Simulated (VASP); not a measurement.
## FeNi3: single point with LDA

The system is FeNi3.

```
Fe Ni
1.0
     3.54500    0.00000    0.00000
     0.00000    3.54500    0.00000
     0.00000    0.00000    3.54500
Fe Ni
1 3
Direct
  0.00000 0.00000 0.00000
  0.00000 0.50000 0.50000
  0.50000 0.00000 0.50000
  0.50000 0.50000 0.00000
```

```json
{"Program": "VASP 6.6.1", "Task": "single point", "Functional": "LDA", "Potentials or basis": "VASP PAW LDA potentials, release 64 (Fe, Ni)", "Cutoff": "600 eV", "k mesh": "10 × 10 × 10", "Occupations": "gaussian, width 0.05 eV", "Spin": "collinear spin, ferromagnetic start", "Starting moments": "[2.5, 0.8, 0.8, 0.8] μB", "Dipole correction": "no", "Further INCAR settings": "ALGO = Normal; EDIFF = 1e-06; NBANDS = 31"}
```

| Quantity | Value |
| --- | --- |
| Pressure | -17.4 GPa |
| Net moment | 4.61 μB per cell |
| Site moments | Fe +2.79; Ni +0.60 μB |
| Valence electrons inside the program's atomic spheres | Fe 7.11; Ni 9.34 |

Levels at points of the mesh, in eV from the Fermi level:
Spin up:
```
           k point  band 17  band 18  band 19  band 20  band 21  band 22  band 23  band 24  band 25  band 26
(0.00, 0.00, 0.00)    -0.54    -0.54    -0.49    -0.49    -0.49     2.27     2.27     2.27     8.93     8.93
(0.50, 0.00, 0.00)    -1.49    -1.44    -1.21    -0.96    -0.54    -0.49     7.54     7.54     7.56     7.56
(0.50, 0.50, 0.00)    -1.53    -1.53    -1.40    -1.39     0.85     0.85     0.93     0.95    11.18    11.27
(0.50, 0.50, 0.50)    -0.68    -0.67    -0.67    -0.67    -0.44    -0.44    -0.44    -0.32     5.50     5.50
```
Spin down:
```
           k point  band 14  band 15  band 16  band 17  band 18  band 19  band 20  band 21
(0.00, 0.00, 0.00)     0.24     0.24     0.24     0.90     0.90     1.24     1.24     1.24
(0.50, 0.00, 0.00)    -0.96    -0.83    -0.36    -0.15    -0.15     0.24     0.37     0.51
(0.50, 0.50, 0.00)    -1.17    -1.17    -0.78    -0.71     0.14     0.14     0.23     1.42
(0.50, 0.50, 0.50)    -0.25    -0.25    -0.25     0.03     0.03     0.03     0.78     0.78
```

It took 2.7 min on 1 thread of Intel(R) Xeon(R) Processor (Emerald Rapids) (shared host), peak memory 0.25 GiB.

Caveat: the cell stands under tension.
